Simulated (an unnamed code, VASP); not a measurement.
# PbO: VASP beside the unnamed code

The input INCAR:

```
SYSTEM = PbO
PREC     = Accurate       ! precision mode
ENCUT    = 520            ! plane-wave cutoff, eV
EDIFF    = 1E-7           ! SCF threshold, eV
ISMEAR   = 0              ! smearing method
SIGMA    = 0.05           ! smearing width, eV
LREAL    = .False.        ! projectors in reciprocal space
LASPH    = .True.         ! aspherical terms in the spheres
NELM     = 100            ! most SCF steps
ALGO     = Normal         ! electronic algorithm
ISIF     = 2              ! what is computed and relaxed
LWAVE    = .False.        ! write WAVECAR
LCHARG   = .False.        ! write CHGCAR
GGA      = CA             ! functional
NBANDS   = 28             ! bands
```

File KPOINTS:

```
Automatic mesh
0
Gamma
  10 10 6
  0 0 0
```

Contents of POSCAR:

```
PbO
1.0
    3.6181561545      0.0000000000      0.0000000000
   -1.8090780772      3.1334151446      0.0000000000
    0.0000000000      0.0000000000      6.3515547832
Pb O
2 2
Direct
    0.3333333333      0.6666666667      0.2500000000
    0.6666666667      0.3333333333      0.7500000000
    0.0000000000      0.0000000000      0.0000000000
    0.0000000000      0.0000000000      0.5000000000
```

Input for the unnamed code:

```yaml
crystal:
  lattice:
    - [3.6181561545, 0.0, 0.0]
    - [-1.8090780772, 3.1334151446, 0.0]
    - [0.0, 0.0, 6.3515547832]
  atoms:
    - { symbol: Pb, position: [0.3333333333, 0.6666666667, 0.25] }
    - { symbol: Pb, position: [0.6666666667, 0.3333333333, 0.75] }
    - { symbol: O, position: [0.0, 0.0, 0.0] }
    - { symbol: O, position: [0.0, 0.0, 0.5] }
basis:
  ecutwfc: 420
  ecutrho_ratio: 4
kpoints:
  mp_grid: { grid: [10, 10, 6] }
hamiltonian:
  xc: lda
scf:
  occupations: { method: gaussian, width: 0.05 }
output:
  forces: true
  stress: true
  eigenvalues: true
  populations: true
```

Alike in both runs: task single point; functional LDA; k mesh 10 × 10 × 6; occupations gaussian, width 0.05 eV; no spin polarisation.

|  | VASP | unnamed code |
| --- | --- | --- |
| version | VASP 6.6.1 | unnamed code |
| potentials or method | VASP PAW LDA potentials, release 64 (Pb_d, O) | scalar-relativistic, plane waves, PAW |
| plane-wave cutoff (eV) | 520 | 420 |
| valence electrons in the cell | 40 | 40 |

|  | VASP | unnamed code | unnamed code less VASP |
| --- | --- | --- | --- |
| gap on the k mesh at the Fermi level (eV) | 0.12 | 0.15 | +0.026 |
| least direct gap on the mesh (eV) | 0.14 | 0.17 | +0.030 |
| pressure (GPa) | -7.3 | -7.5 | -0.14 |
| traceless stress, the component that is largest in VASP (GPa) | -0.27 | -0.33 | -0.055 |

LDA's correlation is that of Perdew and Zunger in VASP and of Perdew and Wang (1992) in the unnamed code.

Neither program's run includes spin-orbit coupling.

Cost of the runs:

- unnamed code: 2.6 s of wall time on 2 threads of an Arm Neoverse V2, started by `dft run input.yaml --threads 2 --pin off --max-ram 2662MiB --backend cpu --events-out ev --progress --plain --runs-dir out`.

Each run was timed once on a shared host, so it is rough. A run may also have computed things that aren't shown. The unnamed code was a development build.
